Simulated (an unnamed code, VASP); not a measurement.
Two plane-wave programs on BP

Contents of INCAR:

```
PREC = Accurate ; ENCUT = 500
EDIFF = 1E-6 ; ISMEAR = 0
SIGMA = 0.1 ; LREAL = F
LASPH = T ; NELM = 120
ALGO = Normal ; ISIF = 2
LWAVE = F ; LCHARG = F
GGA = CA ; NBANDS = 11
GGA_COMPAT = F
```

File KPOINTS:

```
Automatic mesh
0
Gamma
  8 8 8
```

Contents of POSCAR:

```
BP
1.0
    0.0000000000      2.2600000000      2.2600000000
    2.2600000000      0.0000000000      2.2600000000
    2.2600000000      2.2600000000      0.0000000000
B P
1 1
Direct
    0.0000000000      0.0000000000      0.0000000000
    0.2500000000      0.2500000000      0.2500000000
```

Input for the unnamed code:

```yaml
crystal:
  lattice:
    - [0.0, 2.26, 2.26]
    - [2.26, 0.0, 2.26]
    - [2.26, 2.26, 0.0]
  atoms:
    - { symbol: B, position: [0.0, 0.0, 0.0] }
    - { symbol: P, position: [0.25, 0.25, 0.25] }
basis:
  ecutwfc: 420
kpoints:
  mp_grid: { grid: [8, 8, 8] }
hamiltonian:
  xc: lda
  pseudopotentials: { kind: paw, paw: { folder: soft_1 } }
scf:
  occupations: { method: gaussian, width: 0.1 }
output:
  forces: true
  stress: true
  eigenvalues: true
```

Alike in both runs: task single point; functional LDA; k mesh 8 × 8 × 8; occupations gaussian, width 0.1 eV; no spin polarisation.

|  | VASP | unnamed code |
| --- | --- | --- |
| version | VASP 6.6.1 | unnamed code |
| potentials or method | VASP PAW LDA potentials, release 64 (B, P), cutoff 500 eV | scalar-relativistic, plane waves, PAW |
| valence electrons in the cell | 8 | 8 |

|  | VASP | unnamed code | unnamed code less VASP |
| --- | --- | --- | --- |
| gap on the k mesh at the Fermi level (eV) | 1.20 | 1.20 | -0.001 |
| least direct gap on the mesh (eV) | 3.40 | 3.39 | -0.003 |
| pressure (GPa) | -3.4 | -3.3 | +0.11 |

LDA's correlation is that of Perdew and Zunger in VASP and of Perdew and Wang (1992) in the unnamed code.

How long it took:

- unnamed code: 1.5 s of wall time on 4 threads of an AMD EPYC 7R43 (Zen 3), started by `dft run input.yaml --threads 4 --pin off --max-ram 10240MiB --backend cpu --events-out ev --progress --plain --runs-dir out`.

Each time is that of a single run on a host shared with other jobs, which can slow it. A time includes anything else that the run computed. The unnamed code was a development build. These times show the scale of the cost.
